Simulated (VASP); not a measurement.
FeO: single point with r2SCAN

FeO:

```
Fe O
1.0
     0.00000    2.16600    2.16600
     2.16600    0.00000    2.16600
     2.16600    2.16600    0.00000
Fe O
1 1
Cartesian
  0.0000 0.0000 0.0000
  2.1660 2.1660 2.1660
```

```yaml
Program: VASP 6.6.1
Task: single point
Functional: r2SCAN
Potentials_or_basis: VASP PAW PBE potentials, release 64 (Fe, O)
Cutoff: 660 eV
k_mesh: 9 × 9 × 9
Occupations: fermi-dirac, width 0.1 eV
Spin: collinear spin, ferromagnetic start
Starting_moments: "[4.0, 0.0] μB"
```

| Property | Result |
| --- | --- |
| Pressure | -8.7 GPa |
| Band gap on the k mesh | zero (filled and empty bands overlap) |
| Net moment | 4.00 μB per cell |
| Site moments | Fe +3.69; O +0.28 μB |
| Valence electrons inside the program's atomic spheres | Fe 6.68; O 5.03 |

Levels at points of the mesh, in eV from the Fermi level:
Spin up:
```csv
k point,band 7,band 8,band 9,band 10,band 11,band 12
"(0.00, 0.00, 0.00)",-4.43,-4.43,-4.43,-0.10,15.63,16.99
```
Spin down:
| k point | band 1 | band 2 | band 3 | band 4 | band 5 | band 6 | band 7 | band 8 | band 9 | band 10 |
| --- | --- | --- | --- | --- | --- | --- | --- | --- | --- | --- |
| (0.00, 0.00, 0.00) | -21.64 | -3.78 | -3.78 | -3.78 | -0.71 | -0.71 | -0.71 | 0.62 | 0.62 | 1.00 |

Run time: 2.5 min on 1 thread of Intel(R) Xeon(R) Processor (Emerald Rapids) (shared host), peak memory 0.2 GiB.

Caveat: the cell stands under tension; the PAW data sets were made with another functional, which shifts forces and pressure a little; a cell with one magnetic atom can't hold antiferromagnetic order, which such compounds often take; semilocal functionals often make such compounds metallic where correlation or magnetic order opens a gap, which also shifts bond lengths. With open d or f shells a metallic result of r2SCAN can be an artefact of self-interaction; +U or a hybrid may open a gap.
